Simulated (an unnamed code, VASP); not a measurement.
# One calculation of Ti, two programs

INCAR

```
ALGO = Fast ; EDIFF = 1E-6
ENCUT = 520 ; GGA = PE
ISIF = 2 ; ISMEAR = 0
LASPH = T ; LCHARG = F
LREAL = F ; LWAVE = F
NBANDS = 12 ; NELM = 80
PREC = Accurate ; SIGMA = 0.15
```

File KPOINTS:

```
k-points
0
Gamma
  20 20 20
```

The input POSCAR:

```
Ti
1.0
    0.0000000000      2.0034573162      2.3380346881
    2.0034573162      0.0000000000      2.3380346881
    2.0034573162      2.0034573162      0.0000000000
Ti
1
Direct
    0.0000000000      0.0000000000      0.0000000000
```

Input for the unnamed code:

```yaml
crystal:
  lattice:
    - [0.0, 2.0034573162, 2.3380346881]
    - [2.0034573162, 0.0, 2.3380346881]
    - [2.0034573162, 2.0034573162, 0.0]
  atoms:
    - { symbol: Ti, position: [0.0, 0.0, 0.0] }
basis:
  ecutwfc: 520.0
kpoints:
  mp_grid: { grid: [20, 20, 20] }
hamiltonian:
  xc: pbe
  pseudopotentials: { kind: paw, paw: { folder: soft_1 } }
scf:
  occupations: { method: gaussian, width: 0.15 }
output:
  forces: true
  stress: true
  eigenvalues: true
```

Alike in both runs: task single point; functional PBE; k mesh 20 × 20 × 20; occupations gaussian, width 0.15 eV; no spin polarisation.

|  | VASP | unnamed code |
| --- | --- | --- |
| version | VASP 6.6.1 | unnamed code |
| potentials or method | VASP PAW PBE potentials, release 64 (Ti_sv) | scalar-relativistic, plane waves, PAW |
| plane-wave cutoff (eV) | 520 | 520 |
| valence electrons in the cell | 12 | 12 |

VASP gave:

```
gap on the k mesh at the Fermi level (eV)                     : none
pressure (GPa)                                                : -7.6
traceless stress, the component that is largest in VASP (GPa) : -3.45
```

Q: Which values does the unnamed code return?

A: gap on the k mesh at the Fermi level (eV): none; pressure (GPa): -7.4; traceless stress, the component that is largest in VASP (GPa): -3.45.

A gap of «none» marks a metal or a gap that the smearing closes. With one functional, cell and mesh, what is left measures potentials, basis and numerics.

How long it took:

|  | unnamed code | VASP |
| --- | --- | --- |
| wall time | 18 s | not given |
| run on | 1 thread | 1 core |
| processor | Arm Neoverse N1 | AMD EPYC 9R45 (Zen 5) |
| launch command | `dft run input.yaml --threads 1 --pin off --max-ram 2048MiB --backend cpu --events-out ev --progress --plain --runs-dir out` | `mpirun -np 1 vasp_std > vasp.out` |

Each time is that of a single run on a host shared with other jobs, which can slow it. A time includes anything else that the run computed. The unnamed code was a development build. These times show the scale of the cost.
